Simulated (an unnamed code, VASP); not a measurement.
HfN in VASP and in the unnamed code

```xyz
2
Lattice="0.0000 2.3009 2.3009 2.3009 0.0000 2.3009 2.3009 2.3009 0.0000" Properties=species:S:1:pos:R:3 pbc="T T T"
Hf    0.0000    0.0000    0.0000
N     2.3009    2.3009    2.3009
```

Alike in both runs: functional PBE; k mesh 15 × 15 × 15; occupations fermi-dirac, width 1 eV; no spin polarisation.

The unnamed code relaxed the structure, and its values are those at the end. VASP's run is a single point on that final structure, the one shown.

|  | VASP | unnamed code |
| --- | --- | --- |
| version | VASP 6.6.1 | unnamed code |
| potentials or method | VASP PAW PBE potentials, release 64 (Hf_pv, N) | plane-wave PAW DFT |
| plane-wave cutoff (eV) | 600 | 420 |
| valence electrons in the cell | 15 | 31 |

```tsv
	VASP	unnamed code	unnamed code less VASP
pressure (GPa)	-2.2	0.0	+2.19
```

With one functional, cell and mesh, what is left measures potentials, basis and numerics. VASP's potentials hold 15 valence electrons a cell and the unnamed code's 31, so a difference there can come from the potentials and not from the codes.

Neither program's run includes spin-orbit coupling.

Run times:

- unnamed code: 3.7 s of wall time on 8 threads of an Intel Xeon Platinum 8488C (Sapphire Rapids), started by `dft run input.yaml --threads 8 --pin off --max-ram 18841MiB --backend cpu --events-out ev --progress --plain --runs-dir out`.

Each time is that of a single run on a shared host, so it is rough. The unnamed code's time covers its whole relaxation, of 7 steps. The unnamed code was a development build.
